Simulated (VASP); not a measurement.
# Ag (Fm-3m) in VASP: notebook

Ag is run at these levels: PBE; tasks: single point, relaxation of cell and atoms.

Everything below comes from runs of VASP 6.6.1. Logs are shortened: lines on timing, memory, paths and dates and some standing lists are left out, and cuts for length are marked.

## Step 1: The cell of the first run

Symmetry: Fm-3m, No. 225, cubic system. The conventional cell has a = 4.148 Å, b = 4.148 Å, c = 4.148 Å, α = 90.00°, β = 90.00°, γ = 90.00°. Ag (site symmetry m-3m) has 12 Ag at 2.93 Å within 3.9 Å.

## Step 2: Single point, PBE (atoms taken out, then relaxed in part)

Input file INCAR:

```
SYSTEM = Ag
PREC = Accurate
ENCUT = 500
EDIFF = 1E-6
ISMEAR = 0
SIGMA = 0.1
LREAL = .FALSE.
LASPH = .TRUE.
NELM = 120
ALGO = Normal
ISIF = 2
LWAVE = .FALSE.
LCHARG = .TRUE.
GGA = PE
LELF = .TRUE.
LVHAR = .TRUE.
NBANDS = 12
GGA_COMPAT = .FALSE.
```

Input file KPOINTS:

```
Automatic mesh
0
G
  14 14 14
  0 0 0
```

Input file POSCAR:

```
Ag
1.0
    0.0000000000      2.0740549465      2.0740549465
    2.0740549465      0.0000000000      2.0740549465
    2.0740549465      2.0740549465      0.0000000000
Ag
1
Direct
    0.0000000000      0.0000000000      0.0000000000
```

Potentials or basis: VASP PAW PBE potentials, release 64 (Ag).

Command:

```sh
> cat potpaw_PBE.64/Ag/POTCAR > POTCAR
> mpirun -np 1 vasp_std > vasp.out
```

OUTCAR:

```text
SYSTEM = Ag
   PREC = Accurate
   ENCUT = 500
   EDIFF = 1E-6
   ISMEAR = 0
   LREAL = .FALSE.
   LASPH = .TRUE.
   NELM = 120
   ISIF = 2
   GGA = PE

 ion  position               nearest neighbor table
   1  0.000  0.000  0.000-

  LATTYP: Found a face centered cubic cell.
 ALAT       =     4.1481098930

  Lattice vectors:

 A1 = (   0.0000000000,   2.0740549465,   2.0740549465)
 A2 = (   2.0740549465,   0.0000000000,   2.0740549465)
 A3 = (   2.0740549465,   2.0740549465,   0.0000000000)

Analysis of symmetry for initial positions (statically):
=====================================================================
 Subroutine PRICEL returns:
 Original cell was already a primitive cell.

 Routine SETGRP: Setting up the symmetry group for a
 face centered cubic supercell.

 Subroutine GETGRP returns: Found 48 space group operations
 (whereof 48 operations were pure point group operations)
 out of a pool of 48 trial point group operations.

The static configuration has the point symmetry O_h .

Analysis of symmetry for dynamics (positions and initial velocities):
=====================================================================
 Subroutine PRICEL returns:
 Original cell was already a primitive cell.

 Routine SETGRP: Setting up the symmetry group for a
 face centered cubic supercell.

 Subroutine GETGRP returns: Found 48 space group operations
 (whereof 48 operations were pure point group operations)
 out of a pool of 48 trial point group operations.

The dynamic configuration has the point symmetry O_h .

 Subroutine INISYM returns: Found 48 space group operations
 (whereof 48 operations are pure point group operations),
 and found     1 'primitive' translations

----------------------------------------------------------------------------------------

                                     Primitive cell

  volume of cell :      17.8439

  direct lattice vectors                    reciprocal lattice vectors
     0.000000000  2.074054946  2.074054946    -0.241073652  0.241073652  0.241073652
     2.074054946  0.000000000  2.074054946     0.241073652 -0.241073652  0.241073652
     2.074054946  2.074054946  0.000000000     0.241073652  0.241073652 -0.241073652

  length of vectors
     2.933156634  2.933156634  2.933156634     0.417551813  0.417551813  0.417551813

  position of ions in fractional coordinates (direct lattice)
     0.000000000  0.000000000  0.000000000

  ion indices of the primitive-cell ions
   primitive index   ion index
                 1           1

----------------------------------------------------------------------------------------

 KPOINTS: Automatic mesh

Automatic generation of k-mesh.
 Grid dimensions read from file:
 generate k-points for:   14   14   14

 Generating k-lattice:

  Cartesian coordinates                     Fractional coordinates (reciprocal lattice)
    -0.017219547  0.017219547  0.017219547     0.071428571  0.000000000  0.000000000
     0.017219547 -0.017219547  0.017219547     0.000000000  0.071428571  0.000000000
     0.017219547  0.017219547 -0.017219547     0.000000000  0.000000000  0.071428571

  Length of vectors
     0.029825130  0.029825130  0.029825130

  Shift w.r.t. Gamma in fractional coordinates (k-lattice)
     0.000000000  0.000000000  0.000000000

 Subroutine IBZKPT returns following result:
 ===========================================

 Found    104 irreducible k-points:

 Following reciprocal coordinates:
            Coordinates               Weight
  0.000000  0.000000  0.000000      1.000000
  0.071429  0.000000  0.000000      8.000000
  0.142857  0.000000  0.000000      8.000000
  0.214286  0.000000  0.000000      8.000000
  0.285714  0.000000  0.000000      8.000000
  0.357143  0.000000  0.000000      8.000000
[... 16 lines left out ...]
  0.214286  0.142857  0.000000     24.000000
  0.285714  0.142857  0.000000     24.000000
 [... further k-points ...]
   k-points           NKPTS =    104   k-points in BZ     NKDIM =    104   number of bands    NBANDS=     12
   number of dos      NEDOS =    301   number of ions     NIONS =      1
   total plane-waves  NPLWV =  13824
   dimension x,y,z NGX =    24 NGY =   24 NGZ =   24
   dimension x,y,z NGXF=    48 NGYF=   48 NGZF=   48
   ions per type =               1
   NGX,Y,Z   is equivalent  to a cutoff of  13.60, 13.60, 13.60 a.u.
   NGXF,Y,Z  is equivalent  to a cutoff of  27.21, 27.21, 27.21 a.u.
 SYSTEM =  Ag
   PREC   = accura    normal or accurate (medium, high low for compatibility)
   ISTART =      0    job   : 0-new  1-cont  2-samecut
   ICHARG =      2    charge: 1-file 2-atom 10-const
   ISPIN  =      1    spin polarized calculation?
   LNONCOLLINEAR =      F non collinear calculations
   LSORBIT =      F    spin-orbit coupling
   LASPH  =      T    aspherical Exc in radial PAW
   ENCUT  =  500.0 eV  36.75 Ry    6.06 a.u.   5.35  5.35  5.35*2*pi/ulx,y,z
   NELM   =    120;   NELMIN=  2; NELMDL= -5     # of ELM steps
   EDIFF  = 0.1E-05   stopping-criterion for ELM
   LREAL  =      F    real-space projection
   EDIFFG = 0.1E-04   stopping-criterion for IOM
   NSW    =      0    number of steps for IOM
   IBRION =     -1    ionic relax: 0-MD 1-quasi-New 2-CG
   NFREE  =      0    steps in history (QN), initial steepest desc. (CG)
   ISIF   =      2    stress and relaxation
   ISYM   =      2    0-nonsym 1-usesym 2-fastsym
   POTIM  = 0.5000    time-step for ionic-motion
   TEBEG  =    0.0;   TEEND  =   0.0 temperature during run
   PSTRESS=    0.0 pullay stress
   NELECT =      11.0000    total number of electrons
   NUPDOWN=      -1.0000    fix difference up-down
   EMIN   =  10.00;   EMAX   =-10.00  energy-range for DOS
   EFERMI =   0.00;   METHOD = LEGACY
   ISMEAR =     0;   SIGMA  =   0.10  broadening in eV -4-tet -1-fermi 0-gaus
   EFERMI_NEDOS =   21; number of points for ismear=-14 and -15
   IALGO  =     38    algorithm
   IMIX   =      4    mixing-type and parameters
     AMIX     =   0.40;   BMIX     =  1.00
     AMIX_MAG =   1.60;   BMIX_MAG =  1.00
  volume/ion in A,a.u.               =      17.84       120.42
  Fermi-wavevector in a.u.,A,eV,Ry     =   1.393292  2.632940 26.412480  1.941263
  Thomas-Fermi vector in A             =   2.516952
   LORBIT       =      0    0 simple, 1 ext, 2 COOP (PROOUT), +10 PAW based schemes
   GGA     = PE    functional components
   LHFCALC =     F    Hartree Fock is set to
   AEXX    =    0.0000 exact exchange contribution
   IVDW    =     0    specifies the selected vdW correction
   LEPSILON=     F    determine dielectric tensor
   LRPA    =     F    only Hartree local field effects (RPA)
 non-spin polarized calculation
 Gauss-broadening in eV      SIGMA  =   0.10
  energy-cutoff  :      500.00
  volume of cell :       17.84
 maximum number of plane-waves:       465
 NGX is ok and might be reduce to    24
   NGX = 11   NGY = 11   NGZ = 11

 number of electron      11.0000000 magnetization

 Free energy of the ion-electron system (eV)
  ---------------------------------------------------
  ext. energy  EPLUGINS =         0.00000000
  ---------------------------------------------------
  free energy    TOTEN  =        -2.71795348 eV

  energy without entropy =       -2.71622046  energy(sigma->0) =       -2.71708697

 E-fermi :   7.7579     XC(G=0): -11.9401

 val. band max:        7.5498067574   @ k =   0.4286   0.3571   0.0000
 cond. band min:       7.7868281058   @ k =   0.5000   0.2143   0.0714
 fundamental gap:      0.2370213485
 Fermi energy:         7.7578642481

 k-point     1 :       0.0000    0.0000    0.0000
  band No.  band energies     occupation
      1       0.3744      2.00000
      2       3.1675      2.00000
      3       3.1675      2.00000
      4       3.1675      2.00000
      5       4.1209      2.00000
      6       4.1209      2.00000
      7      23.7328      0.00000
      8      27.0418      0.00000
      9      27.0418      0.00000
     10      27.0418      0.00000
     11      31.7408      0.00000
     12      32.5999      0.00000

 k-point     2 :       0.0714    0.0000    0.0000
  band No.  band energies     occupation
      1       0.5277      2.00000
      2       3.1349      2.00000
      3       3.2081      2.00000
      4       3.2081      2.00000
      5       4.1062      2.00000
      6       4.1062      2.00000
      7      23.7165      0.00000
      8      25.7859      0.00000
      9      27.0811      0.00000
     10      27.0811      0.00000
     11      31.5466      0.00000
     12      32.4503      0.00000

 k-point     3 :       0.1429    0.0000    0.0000
  band No.  band energies     occupation
      1       0.9569      2.00000
      2       3.0790      2.00000
      3       3.3014      2.00000
      4       3.3014      2.00000
      5       4.0899      2.00000
      6       4.0899      2.00000
      7      22.5613      0.00000
      8      24.6133      0.00000
      9      27.1405      0.00000
     10      27.1405      0.00000
     11      30.4888      0.00000
     12      31.8720      0.00000

 k-point     4 :       0.2143    0.0000    0.0000
  band No.  band energies     occupation
      1       1.5047      2.00000
      2       3.1830      2.00000
      3       3.3609      2.00000
      4       3.3609      2.00000
      5       4.1548      2.00000
      6       4.1548      2.00000
      7      19.9796      0.00000
      8      24.4323      0.00000
      9      27.0489      0.00000
     10      27.0489      0.00000
     11      30.0714      0.00000
     12      31.0007      0.00000

 k-point     5 :       0.2857    0.0000    0.0000
  band No.  band energies     occupation
      1       1.7954      2.00000
      2       3.3254      2.00000
      3       3.3254      2.00000
      4       3.8465      2.00000
      5       4.3478      2.00000
      6       4.3478      2.00000
      7      17.2562      0.00000
      8      24.0127      0.00000
      9      26.6246      0.00000
     10      26.6246      0.00000
     11      30.3578      0.00000
     12      30.3578      0.00000
[... 228 lines left out ...]
      1       0.7753      2.00000
      2       3.0673      2.00000
      3       3.2643      2.00000
      4       3.2954      2.00000
      5       4.0283      2.00000
      6       4.1514      2.00000
      7      23.5752      0.00000
      8      24.6272      0.00000
      9      26.3072      0.00000
     10      27.7820      0.00000
     11      30.4584      0.00000
     12      32.5375      0.00000

 k-point    22 :       0.1429    0.1429    0.0000
  band No.  band energies     occupation
      1       1.1546      2.00000
      2       2.8818      2.00000
      3       3.4495      2.00000
      4       3.4495      2.00000
      5       3.8728      2.00000
      6       4.2478      2.00000
      7      23.9020      0.00000
      8      24.9376      0.00000
      9      24.9376      0.00000
     10      25.0868      0.00000
     11      30.2831      0.00000
     12      32.6495      0.00000

 k-point    23 :       0.2143    0.1429    0.0000
  band No.  band energies     occupation
      1       1.6016      2.00000
      2       2.7640      2.00000
      3       3.5163      2.00000
      4       3.5772      2.00000
      5       3.9367      2.00000
      6       4.3251      2.00000
      7      22.1882      0.00000
      8      24.1172      0.00000
      9      24.1842      0.00000
     10      25.8759      0.00000
     11      28.7001      0.00000
     12      32.6659      0.00000

 k-point    24 :       0.2857    0.1429    0.0000
  band No.  band energies     occupation
      1       2.0322      2.00000
      2       2.7948      2.00000
      3       3.3860      2.00000
      4       3.6253      2.00000
      5       4.4439      2.00000
      6       4.4774      2.00000
      7      19.4511      0.00000
      8      23.4886      0.00000
      9      23.8770      0.00000
     10      25.7795      0.00000
     11      28.9002      0.00000
     12      32.4139      0.00000

 [... further k-points ...]
[... 5 lines left out ...]
  --------------------------------------------------------------------------------------
  -------------------------------------------------------------------------------------
  Total       -0.0082840     -0.0082840     -0.0082840     -0.0000000      0.0000000      0.0000000
  in kB       -0.7438066     -0.7438066     -0.7438066     -0.0000000      0.0000000      0.0000000
  external PRESSURE =      -0.7438066 kB  Pullay stress =       0.0000000 kB

 VOLUME and BASIS-vectors are now :
 -----------------------------------------------------------------------------
  energy-cutoff  :      500.00
  volume of cell :       17.84
      direct lattice vectors                 reciprocal lattice vectors
     0.000000000  2.074054946  2.074054946    -0.241073652  0.241073652  0.241073652
     2.074054946  0.000000000  2.074054946     0.241073652 -0.241073652  0.241073652
     2.074054946  2.074054946  0.000000000     0.241073652  0.241073652 -0.241073652

 POSITION                                       TOTAL-FORCE (eV/Angst)
 -----------------------------------------------------------------------------------
      0.00000      0.00000      0.00000         0.000000      0.000000      0.000000
 -----------------------------------------------------------------------------------
    total drift:                               -0.000000      0.000000      0.000000

  FREE ENERGIE OF THE ION-ELECTRON SYSTEM (eV)
  ---------------------------------------------------
  free  energy   TOTEN  =        -2.7179534756 eV

  energy  without entropy=       -2.7162204554  energy(sigma->0) =       -2.71708697
```

Wall time 17 s (1 thread of Intel Xeon 8259CL, shared host); peak memory 0.15 GiB.

What came out:

```yaml
Free_energy: -2.7180 eV
Pressure: -0.1 GPa
Band_gap_on_the_k_mesh: zero (an odd number of electrons rules out a gap without spin polarisation)
```

Levels at points of the mesh, in eV from the Fermi level:
```
           k point  band 2  band 3  band 4  band 5  band 6  band 7  band 8  band 9  band 10  band 11
(0.00, 0.00, 0.00)   -4.59   -4.59   -4.59   -3.64   -3.64   15.97   19.28   19.28    19.28    23.98
(0.50, 0.00, 0.00)   -4.61   -4.61   -2.90   -2.90   -0.22    3.41   15.20   17.46    17.46    22.27
(0.50, 0.50, 0.00)   -5.97   -2.93   -2.71   -2.71    1.70    6.45   10.49   10.49    16.70    16.72
```

Caveat: the cell differs from its parent crystal (atoms taken out, then relaxed in part).

## Step 3: Relaxation of cell and atoms, PBE (atoms taken out)

Input file INCAR:

```
SYSTEM = Ag
PREC = Accurate
ENCUT = 500
EDIFF = 1E-7
ISMEAR = 0
SIGMA = 0.1
LREAL = .False.
LASPH = .True.
NELM = 120
ALGO = Normal
ISIF = 3
LWAVE = .False.
LCHARG = .False.
GGA = PE
IBRION = 2
NSW = 90
EDIFFG = -0.0325
GGA_COMPAT = .False.
NELMIN = 4
```

Input file KPOINTS:

```
regular mesh
0
Gamma
  4 4 4
  0 0 0
```

Input file POSCAR:

```
Ag
1.0
    0.0000000000      3.7858129126      3.7858129126
    3.7858129126      0.0000000000      3.7858129126
    3.7858129126      3.7858129126      0.0000000000
Ag
1
Direct
    0.0000000000      0.0000000000      0.0000000000
```

Potentials or basis: VASP PAW PBE potentials, release 64 (Ag).

Command:

```sh
> cat potpaw_PBE.64/Ag/POTCAR > POTCAR
> mpirun -np 1 vasp_std > vasp.out
```

It took 2.8 min on 1 thread of Intel Xeon 8259CL, shared host; peak memory 0.31 GiB.

Results (log left out):

- Free energy: -2.5459 eV
- Relaxed volume: 17.98 Å³/atom
- Relaxed cell: a = 2.940 Å, b = 2.940 Å, c = 2.940 Å, α = 60.00°, β = 60.00°, γ = 60.00°
- Space group after relaxing (to 0.1 Å): Fm-3m (No. 225)
- Pressure after relaxing: -0.1 GPa
- Band gap on the k mesh: zero (an odd number of electrons rules out a gap without spin polarisation)

Final structure:
```yaml
crystal:
  lattice:
    - [0.00000, 2.07924, 2.07924]
    - [2.07924, 0.00000, 2.07924]
    - [2.07924, 2.07924, 0.00000]
  atoms:
    - { symbol: Ag, position: [0.00000, 0.00000, 0.00000] }
```

Levels at points of the mesh, in eV from the Fermi level:
| k point | band 2 | band 3 | band 4 | band 5 | band 6 | band 7 | band 8 | band 9 |
| --- | --- | --- | --- | --- | --- | --- | --- | --- |
| (0.00, 0.00, 0.00) | -5.47 | -5.47 | -5.47 | -4.53 | -4.53 | 15.07 | 18.34 | 18.34 |
| (0.50, 0.00, 0.00) | -5.48 | -5.48 | -3.80 | -3.80 | -1.08 | 2.48 | 14.30 | 16.50 |
| (0.50, 0.50, 0.00) | -6.83 | -3.83 | -3.62 | -3.62 | 0.83 | 5.50 | 9.57 | 9.57 |

Caveat: the cell differs from its parent crystal (atoms taken out); the volume moved by over 15 % at a fixed basis, so the end points are rough.

## Step 4: Relaxation of cell and atoms, PBE (atoms taken out)

Input file INCAR:

```
  ALGO = Normal
  EDIFF = 1E-7
  EDIFFG = -0.025
  ENCUT = 500
  GGA = PE
  GGA_COMPAT = F
  IBRION = 2
  ISIF = 3
  ISMEAR = 0
  LASPH = T
  LCHARG = F
  LREAL = F
  LWAVE = F
  NELM = 120
  NELMIN = 4
  NSW = 90
  PREC = Accurate
  SIGMA = 0.1
```

Input file KPOINTS:

```
k-points
0
Gamma
  14 14 14
```

Input file POSCAR:

```
Ag
1.0
    0.0000000000      2.0794746111      2.0794746111
    2.0794746111      0.0000000000      2.0794746111
    2.0794746111      2.0794746111      0.0000000000
Ag
1
Direct
    0.0000000000      0.0000000000      0.0000000000
```

Command:

```sh
> cat potpaw_PBE.64/Ag/POTCAR > POTCAR
> mpirun -np 1 vasp_std > vasp.out
```

It took 29 s on 1 thread of Intel Xeon 8259CL, shared host; peak memory 0.15 GiB.

It converged, with:

| Quantity | Value |
| --- | --- |
| Free energy | -2.7180 eV |
| Relaxed volume | 17.83 Å³/atom |
| Relaxed cell | a = 2.932 Å, b = 2.932 Å, c = 2.932 Å, α = 60.00°, β = 60.00°, γ = 60.00° |
| Space group after relaxing (to 0.1 Å) | Fm-3m (No. 225) |
| Energy gained by relaxing | 0.4 meV/atom |
| Ionic steps | 3 |
| Pressure after relaxing | 0.0 GPa |
| Band gap on the k mesh | zero (an odd number of electrons rules out a gap without spin polarisation) |

The path:
| step | energy change (eV) | largest force (eV/Å) | pressure (GPa) | volume (Å³) |
| --- | --- | --- | --- | --- |
| 1 | 0.0000 | 0.0000 | -0.75 | 17.98 |
| 2 | -0.0003 | 0.0000 | 0.32 | 17.77 |
| 3 | -0.0004 | 0.0000 | 0.02 | 17.83 |

Final structure:
```
CELL_PARAMETERS angstrom
0.00000 2.07341 2.07341
2.07341 0.00000 2.07341
2.07341 2.07341 0.00000
ATOMIC_POSITIONS crystal
Ag 0.00000 0.00000 0.00000
```

Levels at points of the mesh, in eV from the Fermi level:
| k point | band 3 | band 4 | band 5 | band 6 | band 7 | band 8 | band 9 |
| --- | --- | --- | --- | --- | --- | --- | --- |
| (0.00, 0.00, 0.00) | -4.59 | -4.59 | -3.64 | -3.64 | 15.98 | 19.29 | 19.29 |
| (0.50, 0.00, 0.00) | -4.61 | -2.90 | -2.90 | -0.22 | 3.42 | 15.21 | 17.47 |
| (0.50, 0.50, 0.00) | -2.93 | -2.71 | -2.71 | 1.70 | 6.46 | 10.50 | 10.50 |

Caveat: the cell differs from its parent crystal (atoms taken out).

## Step 5: Summary

```tsv
task	cell	k mesh	gap on the mesh (eV)	pressure (GPa)	relaxed volume (Å³/atom)
single point	a = 2.933 Å, angles 60.0°, 1 atom	14 × 14 × 14	none	-0.1	-
relaxation of cell and atoms	relaxed from a = 5.354 Å, angles 60.0°, 1 atom	4 × 4 × 4	none	-0.1	17.98
relaxation of cell and atoms	relaxed from a = 2.941 Å, angles 60.0°, 1 atom	14 × 14 × 14	none	0.0	17.83
```

Alike in all rows: level PBE; potentials or basis VASP PAW PBE potentials, release 64 (Ag); no spin polarisation; cutoff (eV) 500; smearing gaussian 0.1 eV.

Caveats: the volume moved by over 15 % at a fixed basis, so the end points are rough (at least some runs).

Total energies depend on the potentials used, so only differences within one code and one set of settings carry meaning.

The gap in the log of VASP goes by the Fermi energy; the results here count the filled bands.